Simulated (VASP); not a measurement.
Input of a VASP 6.6.1 run:

Contents of INCAR:

```
PREC = Accurate
ENCUT = 520
EDIFF = 1E-6
ISMEAR = 1
SIGMA = 0.1
LREAL = False
LASPH = True
NELM = 80
ALGO = Normal
ISIF = 2
LWAVE = False
LCHARG = True
GGA = CA
LELF = True
LVHAR = True
NBANDS = 31
```

The input KPOINTS:

```
Automatic mesh
0
Gamma
  4 4 4
```

Contents of POSCAR:

```
Cd3Pd
1.0
    4.2756400000      0.0201900000      0.0259700000
    0.0201900000      4.1730800000      0.0134200000
    0.0259700000      0.0134200000      4.1940300000
Cd Pd
3 1
Direct
    0.9788780318      0.5300557751      0.5107821570
    0.4968800000      0.0185300000      0.5352900000
    0.4881100000      0.5065700000      0.9662900000
    0.9595000000      0.0200600000      0.9918600000
```

Potentials or basis: VASP PAW LDA potentials, release 64 (Cd, Pd).

The run is started by

```bash
$ cat potpaw_LDA.64/Cd/POTCAR potpaw_LDA.64/Pd/POTCAR > POTCAR
$ mpirun -np 1 vasp_std > vasp.out
```

Estimate the pressure.

-4.4 GPa.

What does it give for the largest force?

1.234 eV/Å.

Predict the band gap on the k mesh.

zero (bands 23 and 24 overlap by 4.83 eV).

Forces in eV/Å, atoms in the order of the input:
```
Cd   0.378 -0.140 -0.552
Cd  -0.418 -0.046 -1.019
Cd  -0.339  0.222  1.166
Pd   0.378 -0.036  0.406
```

Caveat: the k points lie up to 0.38 Å⁻¹ apart, too coarse for converged energies and pressures of a metal; forces of over 1 eV/Å act on the atoms, so gaps and moduli don't describe the material at rest.

Timing: the LDA single point behind this (4 atoms in its input) took 24 s on one MPI rank of Intel Xeon 6975P-C (Granite Rapids). The host was shared with other jobs, which can slow a run.
